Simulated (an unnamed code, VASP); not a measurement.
**MgSe: VASP beside the unnamed code**

Contents of INCAR:

```
  PREC = Accurate
  ENCUT = 600
  EDIFF = 1E-6
  ISMEAR = 1
  SIGMA = 0.026
  LREAL = False
  LASPH = True
  NELM = 120
  ALGO = Normal
  ISIF = 2
  LWAVE = False
  LCHARG = True
  GGA = PE
  IVDW = 13
  LELF = True
  LVHAR = True
  NBANDS = 11
  GGA_COMPAT = False
```

File KPOINTS:

```
regular mesh
0
Gamma
  4 4 4
```

The input POSCAR:

```
MgSe
1.0
    0.0000000000      2.9689276942      2.9689276942
    2.9689276942      0.0000000000      2.9689276942
    2.9689276942      2.9689276942      0.0000000000
Mg Se
1 1
Direct
    0.0000000000      0.0000000000      0.0000000000
    0.2500000000      0.2500000000      0.2500000000
```

Input for the unnamed code:

```yaml
crystal:
  lattice:
    - [0.0, 2.9689276942, 2.9689276942]
    - [2.9689276942, 0.0, 2.9689276942]
    - [2.9689276942, 2.9689276942, 0.0]
  atoms:
    - { symbol: Mg, position: [0.0, 0.0, 0.0] }
    - { symbol: Se, position: [0.25, 0.25, 0.25] }
basis:
  ecutwfc: 420
kpoints:
  mp_grid: { grid: [4, 4, 4] }
hamiltonian:
  xc: pbe
  dispersion: d4
scf:
  occupations: { method: methfessel_paxton, width: 0.026 }
  n_extra_bands: 1
  eigensolver: { mixed_precision: false }
  max_iter: 100
output:
  forces: true
  stress: true
  eigenvalues: true
```

Alike in both runs: task single point; functional PBE; dispersion D4; k mesh 4 × 4 × 4; occupations methfessel-paxton of order 1, width 0.026 eV; no spin polarisation.

|  | VASP | unnamed code |
| --- | --- | --- |
| version | VASP 6.6.1 | unnamed code |
| potentials or method | VASP PAW PBE potentials, release 64 (Mg, Se), cutoff 600 eV | scalar-relativistic, plane waves, PAW |
| valence electrons in the cell | 8 | 26 |

```tsv
	VASP	unnamed code	unnamed code less VASP
gap on the k mesh at the Fermi level (eV)	2.65	2.66	+0.007
least direct gap on the mesh (eV)	2.65	2.66	+0.007
pressure (GPa)	-0.2	-0.1	+0.04
```

VASP's potentials hold 8 valence electrons a cell and the unnamed code's 26, so a difference there can come from the potentials and not from the codes.

The k mesh is coarse, so the values compare programs but aren't converged.

Cost of the runs:

|  | VASP | unnamed code |
| --- | --- | --- |
| wall time | not given | 3.1 s |
| run on | 1 core | 1 thread |
| processor | AMD EPYC 7R13 (Zen 3) | not recorded |
| launch command | `mpirun -np 1 vasp_std > vasp.out` | `dft run input.yaml --threads 1 --pin off --max-ram 1331MiB --backend cpu --events-out ev --progress --plain --runs-dir out` |

Each run was timed once on a shared host, so it is rough. A run may also have computed things that aren't shown. The unnamed code was a development build. These times show the scale of the cost.
